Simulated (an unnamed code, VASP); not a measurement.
## Sr in VASP and in the unnamed code

```
Sr
1.0
    -2.42500    2.42500    2.42500
     2.42500   -2.42500    2.42500
     2.42500    2.42500   -2.42500
Sr
1
Cartesian
  0.0000 0.0000 0.0000
```

Alike in both runs: task single point; functional LDA; k mesh 12 × 12 × 12; occupations fermi-dirac, width 0.05 eV; no spin polarisation.

|  | VASP | unnamed code |
| --- | --- | --- |
| version | VASP 6.6.1 | unnamed code |
| potentials or method | VASP PAW LDA potentials, release 64 (Sr_sv), cutoff 520 eV | all-electron LAPW, scalar-relativistic |

|  | VASP | unnamed code | unnamed code less VASP |
| --- | --- | --- | --- |
| gap on the k mesh at the Fermi level (eV) | none | none | - |
| pressure (GPa) | -1.8 | -1.8 | +0.01 |

LDA's correlation is that of Perdew and Zunger in VASP and of Perdew and Wang (1992) in the unnamed code. A gap of «none» marks a metal or a gap that the smearing closes. The unnamed code ran all-electron here, and VASP with PAW potentials.

Cost of the runs:

|  | VASP | unnamed code |
| --- | --- | --- |
| wall time | not given | 3.6 s |
| run on | 1 core | 1 thread |
| processor | Intel Xeon Platinum 8488C (Sapphire Rapids) | Arm Neoverse V2 |
| launch command | `mpirun -np 1 vasp_std > vasp.out` | `dft run input.yaml --threads 1 --pin off --max-ram 2048MiB --backend cpu --events-out ev --progress --plain --runs-dir out` |

Each run was timed once on a shared host, so it is rough. A run may also have computed things that aren't shown. The unnamed code was a development build.
